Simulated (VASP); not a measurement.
# AgO (F-43m) in VASP: notebook

Runs on AgO. Level: PBE. Tasks: single point, relaxation of cell and atoms.

Everything below comes from runs of VASP 6.6.1. Logs are shortened: lines on timing, memory, paths and dates and some standing lists are left out, and cuts for length are marked.

### 1 The cell of the first run

The structure is cubic, space group F-43m (No. 216). The conventional cell has a = 5.046 Å, b = 5.046 Å, c = 5.046 Å, α = 90.00°, β = 90.00°, γ = 90.00°. Within 2.9 Å of Ag (site symmetry -43m) lie 4 O at 2.19 Å. O (site symmetry -43m) has 4 Ag at 2.19 Å within 2.9 Å.

### 2 Single point, PBE

Contents of INCAR:

```
PREC = Accurate
ENCUT = 520
EDIFF = 1E-7
ISMEAR = 0
SIGMA = 0.1
LREAL = False
LASPH = True
NELM = 100
ALGO = Normal
ISIF = 2
LWAVE = False
LCHARG = False
GGA = PE
NBANDS = 16
```

Contents of KPOINTS:

```
Automatic mesh
0
Gamma
  18 18 18
```

Contents of POSCAR:

```
AgO
1.0
    0.0000000000      2.5231084557      2.5231084557
    2.5231084557      0.0000000000      2.5231084557
    2.5231084557      2.5231084557      0.0000000000
Ag O
1 1
Direct
    0.0000000000      0.0000000000      0.0000000000
    0.7500000000      0.7500000000      0.7500000000
```

Potentials or basis: VASP PAW PBE potentials, release 64 (Ag, O).

Started as:

```bash
$ cat potpaw_PBE.64/Ag/POTCAR potpaw_PBE.64/O/POTCAR > POTCAR
$ mpirun -np 1 vasp_std > vasp.out
```

OUTCAR:

```text
PREC = Accurate
   ENCUT = 520
   EDIFF = 1E-7
   ISMEAR = 0
   LREAL = False
   LASPH = True
   NELM = 100
   ISIF = 2
   GGA = PE

 ion  position               nearest neighbor table
   1  0.000  0.000  0.000-   2 2.19   2 2.19   2 2.19   2 2.19
   2  0.750  0.750  0.750-   1 2.19   1 2.19   1 2.19   1 2.19

  LATTYP: Found a face centered cubic cell.
 ALAT       =     5.0462169114

  Lattice vectors:

 A1 = (   0.0000000000,   2.5231084557,   2.5231084557)
 A2 = (   2.5231084557,   0.0000000000,   2.5231084557)
 A3 = (   2.5231084557,   2.5231084557,   0.0000000000)

Analysis of symmetry for initial positions (statically):
=====================================================================
 Subroutine PRICEL returns:
 Original cell was already a primitive cell.

 Routine SETGRP: Setting up the symmetry group for a
 face centered cubic supercell.

 Subroutine GETGRP returns: Found 24 space group operations
 (whereof 24 operations were pure point group operations)
 out of a pool of 48 trial point group operations.

The static configuration has the point symmetry T_d .

Analysis of symmetry for dynamics (positions and initial velocities):
=====================================================================
 Subroutine PRICEL returns:
 Original cell was already a primitive cell.

 Routine SETGRP: Setting up the symmetry group for a
 face centered cubic supercell.

 Subroutine GETGRP returns: Found 24 space group operations
 (whereof 24 operations were pure point group operations)
 out of a pool of 48 trial point group operations.

The dynamic configuration has the point symmetry T_d .

 Subroutine INISYM returns: Found 24 space group operations
 (whereof 24 operations are pure point group operations),
 and found     1 'primitive' translations

----------------------------------------------------------------------------------------

                                     Primitive cell

  volume of cell :      32.1246

  direct lattice vectors                    reciprocal lattice vectors
     0.000000000  2.523108456  2.523108456    -0.198168255  0.198168255  0.198168255
     2.523108456  0.000000000  2.523108456     0.198168255 -0.198168255  0.198168255
     2.523108456  2.523108456  0.000000000     0.198168255  0.198168255 -0.198168255

  length of vectors
     3.568214197  3.568214197  3.568214197     0.343237486  0.343237486  0.343237486

  position of ions in fractional coordinates (direct lattice)
     0.000000000  0.000000000  0.000000000
     0.750000000  0.750000000  0.750000000

  ion indices of the primitive-cell ions
   primitive index   ion index
                 1           1
                 2           2

----------------------------------------------------------------------------------------

 KPOINTS: Automatic mesh

Automatic generation of k-mesh.
 Grid dimensions read from file:
 generate k-points for:   18   18   18

 Generating k-lattice:

  Cartesian coordinates                     Fractional coordinates (reciprocal lattice)
    -0.011009348  0.011009348  0.011009348     0.055555556  0.000000000  0.000000000
     0.011009348 -0.011009348  0.011009348     0.000000000  0.055555556  0.000000000
     0.011009348  0.011009348 -0.011009348     0.000000000  0.000000000  0.055555556

  Length of vectors
     0.019068749  0.019068749  0.019068749

  Shift w.r.t. Gamma in fractional coordinates (k-lattice)
     0.000000000  0.000000000  0.000000000

 Subroutine IBZKPT returns following result:
 ===========================================

 Found    195 irreducible k-points:

 Following reciprocal coordinates:
            Coordinates               Weight
  0.000000  0.000000  0.000000      1.000000
  0.055556  0.000000  0.000000      8.000000
  0.111111  0.000000  0.000000      8.000000
  0.166667  0.000000  0.000000      8.000000
  0.222222  0.000000  0.000000      8.000000
  0.277778  0.000000  0.000000      8.000000
[... 16 lines left out ...]
 -0.277778  0.055556  0.000000     24.000000
 -0.222222  0.055556  0.000000     24.000000
 [... further k-points ...]
   k-points           NKPTS =    195   k-points in BZ     NKDIM =    195   number of bands    NBANDS=     16
   number of dos      NEDOS =    301   number of ions     NIONS =      2
   total plane-waves  NPLWV =  21952
   dimension x,y,z NGX =    28 NGY =   28 NGZ =   28
   dimension x,y,z NGXF=    56 NGYF=   56 NGZF=   56
   ions per type =               1   1
   NGX,Y,Z   is equivalent  to a cutoff of  13.05, 13.05, 13.05 a.u.
   NGXF,Y,Z  is equivalent  to a cutoff of  26.09, 26.09, 26.09 a.u.
 SYSTEM =  unknown system
   PREC   = accura    normal or accurate (medium, high low for compatibility)
   ISTART =      0    job   : 0-new  1-cont  2-samecut
   ICHARG =      2    charge: 1-file 2-atom 10-const
   ISPIN  =      1    spin polarized calculation?
   LNONCOLLINEAR =      F non collinear calculations
   LSORBIT =      F    spin-orbit coupling
   LASPH  =      T    aspherical Exc in radial PAW
   ENCUT  =  520.0 eV  38.22 Ry    6.18 a.u.   6.63  6.63  6.63*2*pi/ulx,y,z
   NELM   =    100;   NELMIN=  2; NELMDL= -5     # of ELM steps
   EDIFF  = 0.1E-06   stopping-criterion for ELM
   LREAL  =      F    real-space projection
   EDIFFG = 0.1E-05   stopping-criterion for IOM
   NSW    =      0    number of steps for IOM
   IBRION =     -1    ionic relax: 0-MD 1-quasi-New 2-CG
   NFREE  =      0    steps in history (QN), initial steepest desc. (CG)
   ISIF   =      2    stress and relaxation
   ISYM   =      2    0-nonsym 1-usesym 2-fastsym
   POTIM  = 0.5000    time-step for ionic-motion
   TEBEG  =    0.0;   TEEND  =   0.0 temperature during run
   PSTRESS=    0.0 pullay stress
   NELECT =      17.0000    total number of electrons
   NUPDOWN=      -1.0000    fix difference up-down
   EMIN   =  10.00;   EMAX   =-10.00  energy-range for DOS
   EFERMI =   0.00;   METHOD = LEGACY
   ISMEAR =     0;   SIGMA  =   0.10  broadening in eV -4-tet -1-fermi 0-gaus
   EFERMI_NEDOS =   21; number of points for ismear=-14 and -15
   IALGO  =     38    algorithm
   IMIX   =      4    mixing-type and parameters
     AMIX     =   0.40;   BMIX     =  1.00
     AMIX_MAG =   1.60;   BMIX_MAG =  1.00
  volume/ion in A,a.u.               =      16.06       108.39
  Fermi-wavevector in a.u.,A,eV,Ry     =   1.324175  2.502327 23.856974  1.753438
  Thomas-Fermi vector in A             =   2.453728
   LORBIT       =      0    0 simple, 1 ext, 2 COOP (PROOUT), +10 PAW based schemes
   GGA     = PE    functional components
   LHFCALC =     F    Hartree Fock is set to
   AEXX    =    0.0000 exact exchange contribution
   IVDW    =     0    specifies the selected vdW correction
   LEPSILON=     F    determine dielectric tensor
   LRPA    =     F    only Hartree local field effects (RPA)
 non-spin polarized calculation
 Gauss-broadening in eV      SIGMA  =   0.10
  energy-cutoff  :      520.00
  volume of cell :       32.12
 maximum number of plane-waves:       893
   NGX = 13   NGY = 13   NGZ = 13

 number of electron      16.9999995 magnetization

 Free energy of the ion-electron system (eV)
  ---------------------------------------------------
  ext. energy  EPLUGINS =         0.00000000
  ---------------------------------------------------
  free energy    TOTEN  =        -7.29754733 eV

  energy without entropy =       -7.28453313  energy(sigma->0) =       -7.29104023

 E-fermi :   3.2373     XC(G=0): -10.2268

 val. band max:        3.2371603369   @ k =   0.1667   0.1111   0.0556
 cond. band min:       3.2399851889   @ k =  -0.2222   0.1111   0.0000
 fundamental gap:      0.0028248519
 Fermi energy:         3.2373324759

 k-point     1 :       0.0000    0.0000    0.0000
  band No.  band energies     occupation
      1     -14.2350      2.00000
      2      -1.7803      2.00000
      3      -1.7803      2.00000
      4      -1.7803      2.00000
      5       0.3973      2.00000
      6       0.3973      2.00000
[... 8 lines left out ...]
     15      22.0345      0.00000
     16      22.0345      0.00000

 k-point     2 :       0.0556    0.0000    0.0000
  band No.  band energies     occupation
      1     -14.2270      2.00000
      2      -1.7864      2.00000
      3      -1.7677      2.00000
      4      -1.7677      2.00000
      5       0.3940      2.00000
      6       0.3940      2.00000
[... 8 lines left out ...]
     15      21.9151      0.00000
     16      21.9151      0.00000

 k-point     3 :       0.1111    0.0000    0.0000
  band No.  band energies     occupation
      1     -14.2043      2.00000
      2      -1.7970      2.00000
      3      -1.7317      2.00000
      4      -1.7317      2.00000
      5       0.3863      2.00000
      6       0.3863      2.00000
[... 8 lines left out ...]
     15      21.6581      0.00000
     16      21.6581      0.00000

 k-point     4 :       0.1667    0.0000    0.0000
  band No.  band energies     occupation
      1     -14.1698      2.00000
      2      -1.7936      2.00000
      3      -1.6781      2.00000
      4      -1.6781      2.00000
      5       0.3805      2.00000
      6       0.3805      2.00000
[... 8 lines left out ...]
     15      21.4320      0.00000
     16      21.4320      0.00000
[... 324 lines left out ...]
 k-point    22 :      -0.3333    0.0556    0.0000
  band No.  band energies     occupation
      1     -14.0254      2.00000
      2      -1.4901      2.00000
      3      -1.4819      2.00000
      4      -1.4302      2.00000
      5       0.4143      2.00000
      6       0.5017      2.00000
[... 8 lines left out ...]
     15      21.4496      0.00000
     16      22.2676      0.00000

 k-point    23 :      -0.2778    0.0556    0.0000
  band No.  band energies     occupation
      1     -14.0642      2.00000
      2      -1.6252      2.00000
      3      -1.5337      2.00000
      4      -1.5056      2.00000
      5       0.3699      2.00000
      6       0.4611      2.00000
[... 8 lines left out ...]
     15      20.9924      0.00000
     16      22.1195      0.00000

 k-point    24 :      -0.2222    0.0556    0.0000
  band No.  band energies     occupation
      1     -14.1076      2.00000
      2      -1.7359      2.00000
      3      -1.5954      2.00000
      4      -1.5635      2.00000
      5       0.3466      2.00000
      6       0.4299      2.00000
[... 8 lines left out ...]
     15      20.7239      0.00000
     16      22.0768      0.00000

 [... further k-points ...]

------------------------ aborting loop because EDIFF is reached ----------------------------------------

  FORCE on cell =-STRESS in cart. coord.  units (eV):
  Direction    XX          YY          ZZ          XY          YZ          ZX
  --------------------------------------------------------------------------------------
  -------------------------------------------------------------------------------------
  Total       -0.0150040     -0.0150040     -0.0150040     -0.0000000      0.0000000     -0.0000000
  in kB       -0.7483057     -0.7483057     -0.7483057     -0.0000000      0.0000000     -0.0000000
  external PRESSURE =      -0.7483057 kB  Pullay stress =       0.0000000 kB

 VOLUME and BASIS-vectors are now :
 -----------------------------------------------------------------------------
  energy-cutoff  :      520.00
  volume of cell :       32.12
      direct lattice vectors                 reciprocal lattice vectors
     0.000000000  2.523108456  2.523108456    -0.198168255  0.198168255  0.198168255
     2.523108456  0.000000000  2.523108456     0.198168255 -0.198168255  0.198168255
     2.523108456  2.523108456  0.000000000     0.198168255  0.198168255 -0.198168255

 POSITION                                       TOTAL-FORCE (eV/Angst)
 -----------------------------------------------------------------------------------
      0.00000      0.00000      0.00000        -0.000000     -0.000000      0.000000
      3.78466      3.78466      3.78466         0.000000      0.000000     -0.000000
 -----------------------------------------------------------------------------------
    total drift:                               -0.000000     -0.000000     -0.000000

  FREE ENERGIE OF THE ION-ELECTRON SYSTEM (eV)
  ---------------------------------------------------
  free  energy   TOTEN  =        -7.2975473267 eV

  energy  without entropy=       -7.2845331260  energy(sigma->0) =       -7.29104023
```

Run time: 65 s. Hardware: 1 thread of AMD EPYC 9R45 (Zen 5), shared host; peak memory 0.2 GiB.

Results:

- Free energy: -7.2975 eV
- Pressure: -0.1 GPa
- Band gap on the k mesh: zero (an odd number of electrons rules out a gap without spin polarisation)

Caveat: an odd number of electrons without spin polarisation forces a metal; a magnetic or distorted state may lie lower.

(Part 1 of 3 ends here.)
